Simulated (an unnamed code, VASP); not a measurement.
**Two plane-wave programs on CsO**

Contents of INCAR:

```
ALGO = Normal
EDIFF = 1E-6
ENCUT = 520
GGA = CA
ISIF = 2
ISMEAR = 0
LASPH = True
LCHARG = False
LREAL = False
LWAVE = False
NBANDS = 23
NELM = 60
PREC = Accurate
SIGMA = 0.05
```

File KPOINTS:

```
k-points
0
Gamma
  8 8 8
```

File POSCAR:

```
CsO
1.0
   -2.0529500000      3.0542500000      3.6645375000
    2.0529500000     -3.0542500000      3.6645375000
    2.0529500000      3.0542500000     -3.6645375000
Cs O
2 2
Direct
    0.2500000000      0.2500000000      0.0000000000
    0.7500000000      0.7500000000      0.0000000000
    0.6200000000      0.0000000000      0.6200000000
    0.3800000000      0.0000000000      0.3800000000
```

Input for the unnamed code:

```yaml
crystal:
  lattice:
    - [-2.05295, 3.05425, 3.6645375]
    - [2.05295, -3.05425, 3.6645375]
    - [2.05295, 3.05425, -3.6645375]
  atoms:
    - { symbol: Cs, position: [0.25, 0.25, 0.0] }
    - { symbol: Cs, position: [0.75, 0.75, 0.0] }
    - { symbol: O, position: [0.62, 0.0, 0.62] }
    - { symbol: O, position: [0.38, 0.0, 0.38] }
basis:
  ecutwfc: 420
kpoints:
  mp_grid: { grid: [8, 8, 8] }
hamiltonian:
  xc: lda
scf:
  occupations: { method: gaussian, width: 0.05 }
output:
  forces: true
  stress: true
  eigenvalues: true
```

Change from the starting cell: strain -0.050 along x and y, -0.025 along z, atoms carried along.

Alike in both runs: task single point; functional LDA; k mesh 8 × 8 × 8; occupations gaussian, width 0.05 eV; no spin polarisation.

```csv
,VASP,unnamed code
version,VASP 6.6.1,unnamed code
potentials or method,"VASP PAW LDA potentials, release 64 (Cs_sv, O)","scalar-relativistic, plane waves, PAW"
plane-wave cutoff (eV),520,420
valence electrons in the cell,30,30
```

|  | VASP | unnamed code | unnamed code less VASP |
| --- | --- | --- | --- |
| gap on the k mesh at the Fermi level (eV) | 1.73 | 1.76 | +0.032 |
| least direct gap on the mesh (eV) | 1.95 | 1.94 | -0.011 |
| pressure (GPa) | 1.5 | 0.9 | -0.62 |
| traceless stress, the component that is largest in VASP (GPa) | -0.59 | -0.35 | +0.239 |
| rms of the force components (eV/Å) | 0.069 | 0.066 | -0.0021 |

LDA's correlation is that of Perdew and Zunger in VASP and of Perdew and Wang (1992) in the unnamed code. Atom by atom the forces differ by 0.135 eV/Å (rms over components). One of these differences is far larger than is usual between the two programs; its cause wasn't traced.

Neither program's run includes spin-orbit coupling.

Run times:

|  | unnamed code | VASP |
| --- | --- | --- |
| wall time | 8.9 s | not given |
| run on | 1 thread | 1 core |
| processor | Arm Neoverse V2 | Intel Xeon 8259CL |
| launch command | `dft run input.yaml --threads 1 --pin off --max-ram 2560MiB --backend cpu --events-out ev --progress --plain --runs-dir out` | `mpirun -np 1 vasp_std > vasp.out` |

Each time is that of a single run on a host shared with other jobs, which can slow it. A time includes anything else that the run computed. The unnamed code was a development build.
